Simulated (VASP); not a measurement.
Wanted: the native input for a VASP 6.6.1 run.

| Property | Result |
| --- | --- |
| Task | single point |
| Functional | PBE |
| Potentials or basis | VASP PAW PBE potentials, release 64 (Zn, S) |
| Cutoff | 500 eV |
| k mesh | 10 × 10 × 10 |
| Occupations | gaussian, width 0.01 eV |
| Spin | no spin polarisation |
| Dipole correction | no |
| Further INCAR settings | ALGO = Normal; EDIFF = 1e-06; NBANDS = 16 |

The structure of ZnS lies in POSCAR:

```
ZnS
1.0
    0.0000000000      2.7398237800      2.7398237800
    2.7398237800      0.0000000000      2.7398237800
    2.7398237800      2.7398237800      0.0000000000
Zn S
1 1
Direct
    0.2500000000      0.2500000000      0.2500000000
    0.0000000000      0.0000000000      0.0000000000
```

The input as run:

INCAR

```
ALGO = Normal ; EDIFF = 1E-6
ENCUT = 500 ; GGA = PE
GGA_COMPAT = F ; ISIF = 2
ISMEAR = 0 ; LASPH = T
LCHARG = F ; LREAL = F
LWAVE = F ; NBANDS = 16
NELM = 120 ; PREC = Accurate
SIGMA = 0.01
```

KPOINTS

```
k-points
0
Gamma
  10 10 10
```

Potentials or basis: VASP PAW PBE potentials, release 64 (Zn, S).

Command:

```sh
$ cat potpaw_PBE.64/Zn/POTCAR potpaw_PBE.64/S/POTCAR > POTCAR
$ mpirun -np 1 vasp_std > vasp.out
```

It gave:

```json
{
 "Pressure": "-1.2 GPa",
 "Band gap on the k mesh": "1.93 eV"
}
```

Wall time 22 s on 1 thread of Intel Xeon 8481C (shared host), peak memory 0.17 GiB.
